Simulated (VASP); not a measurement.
Runs of VASP 6.6.1 on CsCl. The structure is that of space group Fm-3m (No. 225), or close to it. The cells are those of the table. 

```csv
cell,gap on the mesh (eV),pressure (GPa)
"a = 4.939 Å, angles 60.7°, 2 atoms",4.47,-1.7
"a = 4.989 Å, angles 59.3°, 2 atoms",4.47,-1.7
"a = 4.915 Å, angles 61.3°, 2 atoms",4.47,-1.7
"a = 4.989, b = 4.989, c = 5.014 Å, angles 59.8, 59.8, 60.3°, 2 atoms",(a),-1.9
"a = 5.014 Å, angles 58.7°, 2 atoms",4.47,-1.7
"a = 5.014, b = 5.014, c = 5.063 Å, angles 59.7, 59.7, 60.7°, 2 atoms",4.35,-2.0
```

Alike in all rows: task electric field gradients; level LDA; potentials or basis VASP PAW LDA potentials, release 64 (Cs_sv, Cl); no spin polarisation; k mesh 6 × 6 × 6; cutoff (eV) 400; smearing fermi-dirac 0.02 eV.

Problem. Fill in the values left out.

Solution. (a) 4.41.

Caveats: spin-orbit coupling is left out, which moves the levels of the heavy elements.

A k mesh can miss the band edges, and the runs leave out spin-orbit coupling on Cs.

Timing: 6 timed runs behind this (inputs of 2 atoms) needed 34 to 55 s of wall time each (median 42 s), on one MPI rank of Intel Xeon 8259CL. Launch command: `mpirun -np 1 vasp_std > vasp.out`. The hosts were shared with other jobs, which can slow a run.
